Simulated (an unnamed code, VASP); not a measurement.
**One calculation of Te2Mo, two programs**

```
Te Mo
1.0
     3.81111    0.00000    0.00000
    -1.90556    3.30052    0.00000
     0.00000    0.00000   17.68164
Te Mo
2 1
Direct
  0.33333 0.66667 0.89680
  0.33333 0.66667 0.10320
  0.00000 0.00000 0.00000
```

Alike in both runs: task single point; functional PBE; k mesh 12 × 12 × 2; occupations gaussian, width 0.05 eV; no spin polarisation.

|  | VASP | unnamed code |
| --- | --- | --- |
| version | VASP 6.6.1 | unnamed code |
| potentials or method | VASP PAW PBE potentials, release 64 (Te, Mo_sv) | scalar-relativistic, plane waves, PAW |
| plane-wave cutoff (eV) | 520 | 420 |
| valence electrons in the cell | 26 | 46 |

```csv
,VASP,unnamed code,unnamed code less VASP
gap on the k mesh at the Fermi level (eV),0.72,0.72,0.000
least direct gap on the mesh (eV),0.72,0.72,0.000
rms of the force components (eV/Å),0.531,0.535,+0.0047
```

Atom by atom the forces differ by 0.005 eV/Å (rms over components). VASP's potentials hold 26 valence electrons a cell and the unnamed code's 46, so a difference there can come from the potentials and not from the codes. The unnamed code's warnings: xc potential rough in thin density.

Spin-orbit coupling is off throughout.

Time and hardware:

- unnamed code: 54 s of wall time on 1 thread of an Arm Neoverse N1, started by `dft run input.yaml --threads 1 --pin off --max-ram 2048MiB --backend cpu --events-out ev --progress --plain --runs-dir out`.

Each time is that of a single run on a host shared with other jobs, which can slow it. A run may also have computed things that aren't shown. The unnamed code was a development build. These times show the scale of the cost.
